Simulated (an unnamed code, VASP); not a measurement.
# One calculation of Ca, two programs

INCAR

```
SYSTEM = Ca
  ALGO = Fast
  EDIFF = 1E-6
  EDIFFG = -0.01
  ENCUT = 600
  GGA = PS
  IBRION = 2
  ISIF = 3
  ISMEAR = 0
  LASPH = .TRUE.
  LCHARG = .FALSE.
  LREAL = .FALSE.
  LWAVE = .FALSE.
  NELM = 100
  NSW = 100
  PREC = Accurate
  SIGMA = 0.1
```

File KPOINTS:

```
k-points
0
G
  18 18 18
  0 0 0
```

The input POSCAR:

```
Ca
1.0
   -2.1626918939      2.1626918939      2.1626918939
    2.1626918939     -2.1626918939      2.1626918939
    2.1626918939      2.1626918939     -2.1626918939
Ca
1
Direct
    0.0000000000      0.0000000000      0.0000000000
```

Input for the unnamed code:

```yaml
crystal:
  lattice:
    - [-2.1626918939, 2.1626918939, 2.1626918939]
    - [2.1626918939, -2.1626918939, 2.1626918939]
    - [2.1626918939, 2.1626918939, -2.1626918939]
  atoms:
    - { symbol: Ca, position: [0.0, 0.0, 0.0] }
basis:
  ecutwfc: 420
kpoints:
  mp_grid: { grid: [18, 18, 18] }
hamiltonian:
  xc: pbesol
scf:
  occupations: { method: gaussian, width: 0.1 }
output:
  forces: true
  stress: true
  eigenvalues: true
relax:
  adjacent_minimum: "off"
  f_tol: 0.01
  max_steps: 80
  cell: { stress_tol: 0.05 }
```

Alike in both runs: task relaxation of cell and atoms; functional PBEsol; k mesh 18 × 18 × 18; occupations gaussian, width 0.1 eV; no spin polarisation.

|  | VASP | unnamed code |
| --- | --- | --- |
| version | VASP 6.6.1 | unnamed code |
| potentials or method | VASP PAW PBE potentials, release 64 (Ca_sv) | scalar-relativistic, plane waves, PAW |
| plane-wave cutoff (eV) | 600 | 420 |
| valence electrons in the cell | 10 | 10 |

```tsv
	VASP	unnamed code	unnamed code less VASP
gap on the k mesh at the Fermi level, each at its own relaxed structure (eV)	none	none	-
relaxed volume (Å³/atom)	40.46	40.46	0.000
relaxed length of the cell vector where the two differ most in proportion (Å)	3.746	3.746	0.0000
```

VASP's potentials were made for PBE, not for PBEsol. A gap of «none» marks a metal or a gap that the smearing closes.

Noted on VASP's run: the relaxation stopped at its first step, so nothing moved.
